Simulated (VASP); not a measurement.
A run of VASP 6.6.1 is set up as follows.

File POSCAR:

```
C
1.0
    2.1273203072     -1.2282824400      0.0000000000
    2.1273203072      1.2282824400      0.0000000000
   -1.3790696309      0.0000000000      3.5028300786
C
2
Direct
    0.1666444700      0.1666444700      0.9999069600
    0.8333555300      0.8333555300      0.0000930400
```

File INCAR.step1:

```
  PREC = Accurate
  ENCUT = 600
  EDIFF = 1E-5
  ISMEAR = -1
  SIGMA = 0.05
  LREAL = F
  LASPH = T
  NELM = 60
  ALGO = Normal
  LWAVE = T
  LCHARG = F
  GGA = PE
  NBANDS = 11
```

The input INCAR.step2:

```
  PREC = Accurate
  ENCUT = 600
  EDIFF = 1E-7
  ISMEAR = -1
  SIGMA = 0.05
  LREAL = F
  LASPH = T
  NELM = 60
  ALGO = Normal
  ISIF = 3
  LWAVE = F
  LCHARG = F
  GGA = PE
  LHFCALC = T
  AEXX = 0.25
  PRECFOCK = Normal
  IBRION = 2
  NSW = 60
  EDIFFG = -0.01
  ISTART = 1
```

Contents of KPOINTS:

```
Automatic mesh
0
Gamma
  7 7 4
```

Potentials or basis: VASP PAW PBE potentials, release 64 (C).

Launch:

```bash
$ cat potpaw_PBE.64/C/POTCAR > POTCAR
$ cp INCAR.step1 INCAR
$ mpirun -np 1 vasp_std > vasp.out
$ cp INCAR.step2 INCAR
$ mpirun -np 1 vasp_std > vasp.out
```

What does it give for the relaxed cell?

a = 2.450 Å, b = 2.450 Å, c = 4.114 Å, α = 107.17°, β = 107.17°, γ = 60.00°.

Estimate the relaxed volume.

10.05 Å³/atom.

What does it give for the space group after relaxing (to 0.1 Å)?

R-3m (No. 166).

Forces in eV/Å, atoms in the order of the input:
```
C   -0.002  0.000  0.007
C    0.002  0.000 -0.007
```

Caveat: the k points lie up to 0.43 Å⁻¹ apart in the final cell; this functional lacks dispersion, which binds layers or chains, so the pressure and a relaxed spacing across them are unreliable; the PAW data sets were made with another functional, which shifts forces and pressure a little.

Timing: the PBE0 cell relaxation behind this (2 atoms in its input) needed 76 min of wall time on one MPI rank of Intel Xeon 6975P-C (Granite Rapids). The host was shared with other jobs.
